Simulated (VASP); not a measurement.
PbO, 2 atoms in the cell. The structure is cubic, space group Pm-3m (No. 221). Conventional cell: a = 3.179 Å, b = 3.179 Å, c = 3.179 Å, α = 90.00°, β = 90.00°, γ = 90.00°. Pb (site symmetry m-3m) has 8 O at 2.75 Å and 6 Pb at 3.18 Å within 3.6 Å. O (site symmetry m-3m) has 8 Pb at 2.75 Å and 6 O at 3.18 Å within 3.6 Å. 

- Program: VASP 6.6.1
- Task: single point
- Functional: PBE
- Potentials or basis: VASP PAW PBE potentials, release 64 (Pb_d, O)
- Cutoff: 600 eV
- k mesh: 6 × 6 × 6
- Occupations: fermi-dirac, width 0.02 eV
- Spin: non-collinear spin, zero start, spin-orbit coupling
- Starting moments: [[0.0, 0.0, 0.0], [0.0, 0.0, 0.0]] μB
- Dipole correction: no
- Further INCAR settings: ALGO = Normal; EDIFF = 1e-06; NBANDS = 32

Potentials or basis: VASP PAW PBE potentials, release 64 (Pb_d, O).

Run with:

```sh
$ cat potpaw_PBE.64/Pb_d/POTCAR potpaw_PBE.64/O/POTCAR > POTCAR
$ mpirun -np 1 vasp_ncl > vasp.out
```

Hardware: 1 thread of Intel Xeon 8481C, with other jobs on the host.

Question: How long does it take, and how much memory?

Answer: Run time: 56 s on 1 thread of Intel Xeon 8481C, with other jobs on the host, peak memory 0.26 GiB. Counts: scf iterations 14, k points 20.
